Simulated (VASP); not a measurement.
A run of VASP 6.6.1 is set up as follows.

INCAR

```
  ALGO = Normal
  EDIFF = 1E-6
  ENCUT = 500
  GGA = PS
  GGA_COMPAT = F
  ISIF = 2
  ISMEAR = 0
  LASPH = T
  LCHARG = F
  LREAL = F
  LWAVE = F
  NBANDS = 25
  NELM = 120
  PREC = Accurate
  SIGMA = 0.02
```

File KPOINTS:

```
k-points
0
Gamma
  6 6 6
```

The input POSCAR:

```
Rb3HS
1.0
    5.2920000000      0.0000000000      0.0000000000
    0.0000000000      5.2920000000      0.0000000000
    0.0000000000      0.0000000000      5.2920000000
S H Rb
1 1 3
Direct
    0.0000000000      0.0000000000      0.0000000000
    0.5000000000      0.5000000000      0.5000000000
    0.5000000000      0.5000000000      0.0000000000
    0.5000000000      0.0000000000      0.5000000000
    0.0000000000      0.5000000000      0.5000000000
```

Potentials or basis: VASP PAW PBE potentials, release 64 (S, H, Rb_sv).

The run is started by

```bash
$ cat potpaw_PBE.64/S/POTCAR potpaw_PBE.64/H/POTCAR potpaw_PBE.64/Rb_sv/POTCAR > POTCAR
$ mpirun -np 1 vasp_std > vasp.out
```

Predict the pressure.

-0.3 GPa.

Predict the band gap on the k mesh.

2.48 eV.

Caveat: the PAW data sets were made with another functional, which shifts forces and pressure a little. A k mesh can miss the band edges.

Run time: the PBEsol single point behind this (5 atoms in its input) took 42 s of wall time on one MPI rank of Intel Xeon (Emerald Rapids). The host was shared, so the time is rough.
